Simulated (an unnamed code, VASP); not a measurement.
One calculation of P, two programs

Contents of INCAR:

```
ALGO     = Normal         # electronic algorithm
EDIFF    = 1E-6           # SCF threshold, eV
ENCUT    = 520            # plane-wave cutoff, eV
GGA      = PS             # functional
ISIF     = 2              # what is computed and relaxed
ISMEAR   = 0              # smearing method
LASPH    = T              # aspherical terms in the spheres
LCHARG   = F              # write CHGCAR
LREAL    = F              # projectors in reciprocal space
LWAVE    = F              # write WAVECAR
NBANDS   = 30             # bands
NELM     = 100            # most SCF steps
PREC     = Accurate       # precision mode
SIGMA    = 0.15           # smearing width, eV
```

File KPOINTS:

```
k-points
0
Gamma
  14 11 5
```

POSCAR

```
P
1.0
   -3.3174145446      0.0000000000      0.0000000000
    0.0000000000      0.0000000000     -4.1971724467
    0.0000000000    -11.2907124513      0.0000000000
P
8
Direct
    0.0000000000      0.0728740689      0.7795315297
    0.5000000000      0.0728740689      0.3238157148
    1.0000000000      0.4271259311      0.3238157148
    0.5000000000      0.4271259311      0.7795315297
    0.0000000000      0.9271259311      0.5876159151
    0.5000000000      0.9271259311      0.1319001001
    1.0000000000      0.5728740689      0.1319001001
    0.5000000000      0.5728740689      0.5876159151
```

Input for the unnamed code:

```yaml
crystal:
  lattice:
    - [-3.3174145446, 0.0, 0.0]
    - [0.0, 0.0, -4.1971724467]
    - [0.0, -11.2907124513, 0.0]
  atoms:
    - { symbol: P, position: [0.0, 0.0728740689, 0.7795315297] }
    - { symbol: P, position: [0.5, 0.0728740689, 0.3238157148] }
    - { symbol: P, position: [1.0, 0.4271259311, 0.3238157148] }
    - { symbol: P, position: [0.5, 0.4271259311, 0.7795315297] }
    - { symbol: P, position: [0.0, 0.9271259311, 0.5876159151] }
    - { symbol: P, position: [0.5, 0.9271259311, 0.1319001001] }
    - { symbol: P, position: [1.0, 0.5728740689, 0.1319001001] }
    - { symbol: P, position: [0.5, 0.5728740689, 0.5876159151] }
basis:
  ecutwfc: 420
kpoints:
  mp_grid: { grid: [14, 11, 5] }
hamiltonian:
  xc: pbesol
scf:
  occupations: { method: gaussian, width: 0.15 }
output:
  forces: true
  stress: true
  eigenvalues: true
  write_density: true
  write_potential: true
  elf: true
  volumetric_format: npy
```

Alike in both runs: task single point; functional PBEsol; k mesh 14 × 11 × 5; occupations gaussian, width 0.15 eV; no spin polarisation.

|  | VASP | unnamed code |
| --- | --- | --- |
| version | VASP 6.6.1 | unnamed code |
| potentials or method | VASP PAW PBE potentials, release 64 (P) | scalar-relativistic, plane waves, PAW |
| plane-wave cutoff (eV) | 520 | 420 |
| valence electrons in the cell | 40 | 40 |

|  | VASP | unnamed code | unnamed code less VASP |
| --- | --- | --- | --- |
| gap on the k mesh at the Fermi level (eV) | none | none | - |
| pressure (GPa) | -0.4 | -0.3 | +0.08 |
| traceless stress, the component that is largest in VASP (GPa) | -0.84 | -0.77 | +0.079 |
| rms of the force components (eV/Å) | 0.058 | 0.045 | -0.0124 |

VASP's potentials were made for PBE, not for PBEsol. Atom by atom the forces differ by 0.017 eV/Å (rms over components). A gap of «none» marks a metal or a gap that the smearing closes. The functional is the same, so the differences come from potentials, cutoffs and numerics.

Cost of the runs:

|  | unnamed code | VASP |
| --- | --- | --- |
| wall time | 43 s | not given |
| run on | 2 threads | 1 core |
| processor | Intel Xeon at 2.7 GHz | Intel Xeon 8259CL |
| launch command | `dft run input.yaml --threads 2 --pin off --max-ram 5120MiB --backend cpu --events-out ev --progress --plain --runs-dir out` | `mpirun -np 1 vasp_std > vasp.out` |

Each run was timed once on a shared host, so it is rough. A run may also have computed things that aren't shown. The unnamed code was a development build.
